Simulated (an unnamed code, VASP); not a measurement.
## Two plane-wave programs on SrO

```
CELL_PARAMETERS angstrom
0.00000 2.68309 2.52993
2.68309 0.00000 2.52993
2.68309 2.68309 0.00000
ATOMIC_POSITIONS crystal
Sr 0.00000 0.00000 0.00000
O 0.50000 0.50000 0.50000
```

Change from the starting cell: epitaxial_xy strain +4.0%.

Alike in both runs: task single point; functional HSE06; k mesh 6 × 6 × 6; no spin polarisation.

```csv
,VASP,unnamed code
version,VASP 6.6.1,unnamed code
potentials or method,"VASP PAW PBE potentials, release 64 (Sr_sv, O)","plane waves, PAW"
plane-wave cutoff (eV),520,420
occupations,"gaussian, width 0.01 eV",fixed
valence electrons in the cell,16,16
```

|  | VASP | unnamed code | unnamed code less VASP |
| --- | --- | --- | --- |
| gap on the k mesh at the Fermi level (eV) | 4.51 | 4.56 | +0.048 |
| pressure (GPa) | -4.0 | -4.4 | -0.42 |
| traceless stress, the component that is largest in VASP (GPa) | 3.98 | 3.73 | -0.244 |

The unnamed code's warnings: stress exchange threshold loose, stress scf threshold loose.

Cost of the runs:

|  | VASP | unnamed code |
| --- | --- | --- |
| wall time | not given | 29 s |
| run on | 1 core | 2 threads |
| processor | AMD EPYC 9R45 (Zen 5) | AMD EPYC 7R13 (Zen 3) |
| GPUs | none | 1 NVIDIA H100 GPU |
| launch command | `mpirun -np 1 vasp_std > vasp.out` | not recorded |

Each run was timed once on a shared host, so it is rough. A time includes anything else that the run computed. The unnamed code was a development build. These times show the scale of the cost.
